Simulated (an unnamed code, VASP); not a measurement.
# One calculation of Ba2HfO4, two programs

File INCAR:

```
PREC     = Accurate       # precision mode
ENCUT    = 520            # plane-wave cutoff, eV
EDIFF    = 1E-6           # SCF threshold, eV
ISMEAR   = 0              # smearing method
SIGMA    = 0.1            # smearing width, eV
LREAL    = F              # projectors in reciprocal space
LASPH    = T              # aspherical terms in the spheres
NELM     = 60             # most SCF steps
ALGO     = Normal         # electronic algorithm
ISIF     = 2              # what is computed and relaxed
LWAVE    = F              # write WAVECAR
LCHARG   = F              # write CHGCAR
GGA      = PE             # functional
NBANDS   = 36             # bands
```

Contents of KPOINTS:

```
Automatic mesh
0
Gamma
  6 6 2
```

POSCAR

```
Ba2HfO4
1.0
    4.0808966000      0.0000000000      0.0000000000
   -2.0404483000      3.5341601200      0.0000000000
    0.0000000000      0.0000000000     10.1417362200
Ba Hf O
2 1 4
Direct
    0.0000000000      0.0000000000      0.1161845000
    0.0000000000      0.0000000000      0.8198254200
    0.0000000000      0.0000000000      0.5710580800
    0.3333333300      0.6666666700      0.5674140800
    0.6666666700      0.3333333300      0.5674140800
    0.3333333300      0.6666666700      0.4277320300
    0.6666666700      0.3333333300      0.4277320300
```

Input for the unnamed code:

```yaml
crystal:
  lattice:
    - [4.0808966, 0.0, 0.0]
    - [-2.0404483, 3.53416012, 0.0]
    - [0.0, 0.0, 10.14173622]
  atoms:
    - { symbol: Ba, position: [0.0, 0.0, 0.1161845] }
    - { symbol: Ba, position: [0.0, 0.0, 0.81982542] }
    - { symbol: Hf, position: [0.0, 0.0, 0.57105808] }
    - { symbol: O, position: [0.33333333, 0.66666667, 0.56741408] }
    - { symbol: O, position: [0.66666667, 0.33333333, 0.56741408] }
    - { symbol: O, position: [0.33333333, 0.66666667, 0.42773203] }
    - { symbol: O, position: [0.66666667, 0.33333333, 0.42773203] }
basis:
  ecutwfc: 420
kpoints:
  mp_grid: { grid: [6, 6, 2] }
hamiltonian:
  xc: pbe
scf:
  occupations: { method: gaussian, width: 0.1 }
  lower_state_search: "off"
output:
  forces: true
  stress: true
  eigenvalues: true
```

Alike in both runs: task single point; functional PBE; k mesh 6 × 6 × 2; occupations gaussian, width 0.1 eV; no spin polarisation.

```csv
,VASP,unnamed code
version,VASP 6.6.1,unnamed code
potentials or method,"VASP PAW PBE potentials, release 64 (Ba_sv, Hf_pv, O), cutoff 520 eV","scalar-relativistic, plane waves, PAW"
valence electrons in the cell,54,70
```

```csv
,VASP,unnamed code,unnamed code less VASP
gap on the k mesh at the Fermi level (eV),none,none,-
pressure (GPa),4.4,3.9,-0.50
"traceless stress, the component that is largest in VASP (GPa)",9.31,7.21,-2.095
rms of the force components (eV/Å),1.768,1.615,-0.1536
```

Atom by atom the forces differ by 0.174 eV/Å (rms over components). A gap of «none» marks a metal or a gap that the smearing closes. The functional is the same, so the differences come from potentials, cutoffs and numerics. VASP's potentials hold 54 valence electrons a cell and the unnamed code's 70, so a difference there can come from the potentials and not from the codes.

Spin-orbit coupling is off throughout.

Time and hardware:

- unnamed code: 6 s of wall time on 1 thread of an Intel Xeon Platinum 8488C (Sapphire Rapids), started by `dft run input.yaml --threads 1 --pin off --max-ram 2560MiB --backend cpu --events-out ev --progress --plain --runs-dir out`.

Each run was timed once on a shared host, so it is rough. A run may also have computed things that aren't shown. The unnamed code was a development build.
